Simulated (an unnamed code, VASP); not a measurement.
**One calculation of ZnS, two programs**

The input INCAR:

```
SYSTEM = ZnS
  ALGO = Normal
  EDIFF = 1E-6
  EDIFFG = -0.002
  ENCUT = 600
  GGA = CA
  IBRION = 2
  ISIF = 3
  ISMEAR = 0
  LASPH = .True.
  LCHARG = .False.
  LREAL = .False.
  LWAVE = .False.
  NELM = 80
  NSW = 100
  PREC = Accurate
  SIGMA = 0.02
```

Contents of KPOINTS:

```
k-points
0
Gamma
  8 8 8
  0 0 0
```

Contents of POSCAR:

```
ZnS
1.0
    0.0000000000      2.6936828800      2.6936828800
    2.6936828800      0.0000000000      2.6936828800
    2.6936828800      2.6936828800      0.0000000000
Zn S
1 1
Direct
    0.0000000000      0.0000000000      0.0000000000
    0.7500000000      0.7500000000      0.7500000000
```

Input for the unnamed code:

```yaml
crystal:
  lattice:
    - [0.0, 2.69368288, 2.69368288]
    - [2.69368288, 0.0, 2.69368288]
    - [2.69368288, 2.69368288, 0.0]
  atoms:
    - { symbol: Zn, position: [0.0, 0.0, 0.0] }
    - { symbol: S, position: [0.75, 0.75, 0.75] }
basis:
  ecutwfc: 420
kpoints:
  mp_grid: { grid: [8, 8, 8] }
hamiltonian:
  xc: lda
  pseudopotentials: { kind: paw, paw: { folder: soft_1 } }
scf:
  occupations: { method: gaussian, width: 0.02 }
output:
  forces: true
  stress: true
  eigenvalues: true
relax:
  adjacent_minimum: "off"
  f_tol: 0.002
  max_steps: 80
  cell: { stress_tol: 0.02 }
```

Alike in both runs: task relaxation of cell and atoms; functional LDA; k mesh 8 × 8 × 8; occupations gaussian, width 0.02 eV; no spin polarisation.

|  | VASP | unnamed code |
| --- | --- | --- |
| version | VASP 6.6.1 | unnamed code |
| potentials or method | VASP PAW LDA potentials, release 64 (Zn, S), cutoff 600 eV | scalar-relativistic, plane waves, PAW |
| valence electrons in the cell | 18 | 18 |

```csv
,VASP,unnamed code,unnamed code less VASP
"gap on the k mesh at the Fermi level, each at its own relaxed structure (eV)",2.15,2.12,-0.029
relaxed volume (Å³/atom),18.63,18.58,-0.051
relaxed cell length with the largest relative difference (Å),3.749,3.745,-0.0034
```

LDA's correlation is that of Perdew and Zunger in VASP and of Perdew and Wang (1992) in the unnamed code.

Run times:

|  | unnamed code | VASP |
| --- | --- | --- |
| wall time | 2.2 s | not given |
| run on | 4 threads | 1 core |
| processor | Intel Xeon 6975P-C (Granite Rapids) | Intel Xeon 6975P-C (Granite Rapids) |
| launch command | `dft run input.yaml --threads 4 --pin off --max-ram 10240MiB --backend cpu --events-out ev --progress --plain --runs-dir out` | `mpirun -np 1 vasp_std > vasp.out` |

Each run was timed once on a host shared with other jobs, which can slow it. The unnamed code's time covers its whole relaxation, of 5 steps. The unnamed code was a development build. These times show the scale of the cost.
